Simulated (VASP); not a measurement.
Crystal: Ca.

```
CELL_PARAMETERS angstrom
0.00000 2.79420 2.79420
2.79420 0.00000 2.79420
2.79420 2.79420 0.00000
ATOMIC_POSITIONS crystal
Ca 0.00000 0.00000 0.00000
```

| Item | Value |
| --- | --- |
| Program | VASP 6.6.1 |
| Task | relaxation of cell and atoms |
| Functional | PBEsol |
| Potentials or basis | VASP PAW PBE potentials, release 64 (Ca_sv) |
| Cutoff | 500 eV |
| k mesh | 8 × 8 × 8 |
| Occupations | methfessel-paxton, width 0.02 eV |
| Spin | no spin polarisation |

At the start: pressure -1.2 GPa; volume 43.63 Å³/atom.

Q: How do energy, volume and symmetry change on relaxing?

A: Over 3 steps the energy falls by 12.5 meV/atom and the volume is 40.58 Å³/atom (-7.0 %); space group Fm-3m (No. 225, to 0.05 Å).

The path:
```
step  energy change (eV)  largest force (eV/Å)  pressure (GPa)  volume (Å³)
   1              0.0000                0.0000           -1.22        43.63
   2             -0.0109                0.0000           -0.46        41.57
   3             -0.0125                0.0000           -0.03        40.58
```

Final structure:
```
Ca
1.0
     0.00000    2.72757    2.72757
     2.72757    0.00000    2.72757
     2.72757    2.72757    0.00000
Ca
1
Direct
  0.00000 0.00000 0.00000
```

Caveat: the PAW data sets were made with another functional, which shifts forces and pressure a little.

Time and hardware: the PBEsol cell relaxation behind this needed 82 s (wall time) on one MPI rank of Intel Xeon 8259CL. The command was `mpirun -np 1 vasp_std > vasp.out`. The host was shared with other jobs.
